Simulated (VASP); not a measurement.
Input of a VASP 6.6.1 run:

The input INCAR:

```
ALGO     = Normal         # electronic algorithm
EDIFF    = 1E-6           # SCF threshold, eV
ENCUT    = 500            # plane-wave cutoff, eV
GGA      = PS             # functional
GGA_COMPAT= False        
ISIF     = 2              # what is computed and relaxed
ISMEAR   = -1             # smearing method
LASPH    = True           # aspherical terms in the spheres
LCHARG   = False          # write CHGCAR
LREAL    = False          # projectors in reciprocal space
LWAVE    = False          # write WAVECAR
NBANDS   = 19             # bands
NELM     = 120            # most SCF steps
PREC     = Accurate       # precision mode
SIGMA    = 0.1            # smearing width, eV
```

KPOINTS

```
k-points
0
Gamma
  10 10 5
```

File POSCAR:

```
Zn
1.0
    2.6041792871      0.0000000000      0.0000000000
   -1.3020896435      2.2552854186      0.0000000000
    0.0000000000      0.0000000000      4.8354385574
Zn
2
Direct
    0.3333333333      0.6666666667      0.2500000000
    0.6666666667      0.3333333333      0.7500000000
```

Potentials or basis: VASP PAW PBE potentials, release 64 (Zn).

The run is started by

```console
$ cat potpaw_PBE.64/Zn/POTCAR > POTCAR
$ mpirun -np 1 vasp_std > vasp.out
```

What does it give for the band gap on the k mesh?

Zero (bands 12 and 13 overlap by 4.10 eV).

What does it give for the pressure?

0.5 GPa.

Stress tensor (GPa, compression positive):
```
0.54 0.00 0.00
0.00 0.54 0.00
0.00 0.00 0.30
```

Caveat: the PAW data sets were made with another functional, which shifts forces and pressure a little.

Cost: the PBEsol single point behind this (2 atoms in its input) needed 19 s of wall time on one MPI rank of Intel Xeon (Emerald Rapids). The host was shared with other jobs, which can slow a run.
